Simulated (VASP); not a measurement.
## Ti3Sn: single point with LDA

Crystal: Ti3Sn.

```
Ti Sn
1.0
     4.15693    0.00000    0.00000
     0.00000    4.15693    0.00000
     0.00000    0.00000    4.15693
Ti Sn
3 1
Cartesian
  2.0580 2.0895 0.0495
  2.0656 -0.0504 2.1397
  0.0169 2.1079 2.1298
  -0.0196 -0.0349 0.0740
```

```
Program                : VASP 6.6.1
Task                   : single point
Functional             : LDA
Potentials or basis    : VASP PAW LDA potentials, release 64 (Ti_sv, Sn_d)
Cutoff                 : 520 eV
k mesh                 : 4 × 4 × 4
Occupations            : fermi-dirac, width 0.05 eV
Spin                   : no spin polarisation
Dipole correction      : no
Further INCAR settings : ALGO = Normal; EDIFF = 1e-06; NBANDS = 33
```

```yaml
Pressure: -7.4 GPa
Largest_force: 0.397 eV/Å
Band_gap_on_the_k_mesh: zero (bands 25 and 26 overlap by 0.80 eV)
```

Forces in eV/Å, atoms in the order of the input:
```
Ti   0.065 -0.190  0.048
Ti  -0.003  0.194  0.006
Ti  -0.128 -0.362  0.100
Sn   0.066  0.357 -0.154
```

Stress tensor (GPa, compression positive):
```
-7.40  0.02  0.01
 0.02 -7.33 -0.08
 0.01 -0.08 -7.37
```

Levels at points of the mesh, in eV from the Fermi level:
```tsv
k point	band 21	band 22	band 23	band 24	band 25	band 26	band 27	band 28	band 29	band 30
(0.00, 0.00, 0.00)	-1.75	-1.10	-1.10	-1.10	-0.33	-0.33	-0.32	1.49	1.50	1.51
(0.50, 0.00, 0.00)	-2.01	-1.82	-0.68	-0.49	0.34	0.40	0.61	0.83	1.45	1.61
(0.00, 0.50, 0.00)	-2.01	-1.82	-0.68	-0.50	0.38	0.39	0.54	0.84	1.54	1.59
(0.00, 0.00, 0.50)	-2.01	-1.82	-0.67	-0.50	0.34	0.39	0.61	0.83	1.44	1.60
(0.50, 0.50, 0.00)	-2.31	-1.48	-0.44	-0.35	-0.34	0.55	0.56	1.26	1.30	1.43
(0.00, 0.50, 0.50)	-2.31	-1.47	-0.44	-0.36	-0.35	0.56	0.56	1.25	1.30	1.43
(0.50, 0.00, 0.50)	-2.30	-1.47	-0.44	-0.36	-0.36	0.57	0.57	1.27	1.32	1.43
(0.50, 0.50, 0.50)	-2.43	-1.92	-1.92	-1.91	0.47	0.48	0.48	0.73	1.53	1.54
```

Run time: 96 s on 1 thread of Intel Xeon 8259CL, with other jobs on the host, peak memory 0.2 GiB.

Caveat: the k points lie up to 0.38 Å⁻¹ apart, too coarse for converged energies and pressures of a metal; spin-orbit coupling is left out, which moves the levels of the heavy elements.
